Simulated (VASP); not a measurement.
Crystal: Li3H2.

```
Li H
1.0
     2.47866    1.43105    1.98676
    -2.47866    1.43105    1.98676
     0.00000   -2.86211    1.98676
Li H
3 2
Direct
  0.24677 0.75323 0.00000
  0.00000 0.24677 0.75323
  0.75323 0.00000 0.24677
  0.25788 0.25788 0.25788
  0.74212 0.74212 0.74212
```

The cell was generated, and may not be a known phase.

```yaml
Program: VASP 6.6.1
Task: relaxation of cell and atoms
Functional: PBE
Potentials_or_basis: VASP PAW PBE potentials, release 64 (Li_sv, H)
Cutoff: 750 eV
k_mesh: 5 × 5 × 5
Occupations: gaussian, width 0.2 eV
Spin: no spin polarisation
```

At the start: pressure 10.2 GPa; volume 8.46 Å³/atom.

**Question.** Where does the relaxation end?

**Answer.** Over 15 steps the energy falls by 405.9 meV/atom and the volume is 10.04 Å³/atom (+18.7 %); space group R32 (No. 155, to 0.1 Å) before and after.

Step by step:
```
step  energy change (eV)  largest force (eV/Å)  pressure (GPa)  volume (Å³)
   1              0.0000                1.3192           10.16        42.28
   2             -0.4723                0.8342            5.76        45.65
   3             -1.1182                0.6905           -0.85        54.96
   4             -1.1273                0.0377           -5.14        77.00
   5             -1.2886                0.3586           -3.84        66.08
   6             -1.6790                0.1594           -4.39        65.94
   7             -1.6888                0.1291           -4.44        65.85
   8             -1.8569                0.2103           -2.79        58.81
   9             -1.9326                0.2996           -0.42        52.54
  10             -1.9358                0.3268            0.43        50.86
  11             -1.9786                0.2625            0.54        49.96
  12             -2.0148                0.0520            1.67        47.79
  13             -2.0175                0.0978            1.26        48.32
  14             -2.0177                0.0836            1.34        48.21
  15             -2.0294                0.0379            0.12        50.18
```

Final structure:
```
Li H
1.0
     2.39324    1.38174    2.52928
    -2.39324    1.38174    2.52928
     0.00000   -2.76348    2.52928
Li H
3 2
Direct
  0.32138 0.67862 0.00000
  0.00000 0.32138 0.67862
  0.67862 0.00000 0.32138
  0.17871 0.17871 0.17871
  0.82129 0.82129 0.82129
```

Caveat: the k points lie up to 0.35 Å⁻¹ apart in the final cell, too coarse for converged energies and pressures of a metal; the volume moved by over 15 % at a fixed basis, so the end points are rough; the relaxation stopped at a loose force limit of 0.08 eV/Å, so its end isn't a converged minimum.

Timing: the PBE cell relaxation behind this (5 atoms in its input) needed 1.7 min of wall time on one MPI rank of Intel Xeon 8481C. The command was `mpirun -np 1 vasp_std > vasp.out`. The host was shared with other jobs.
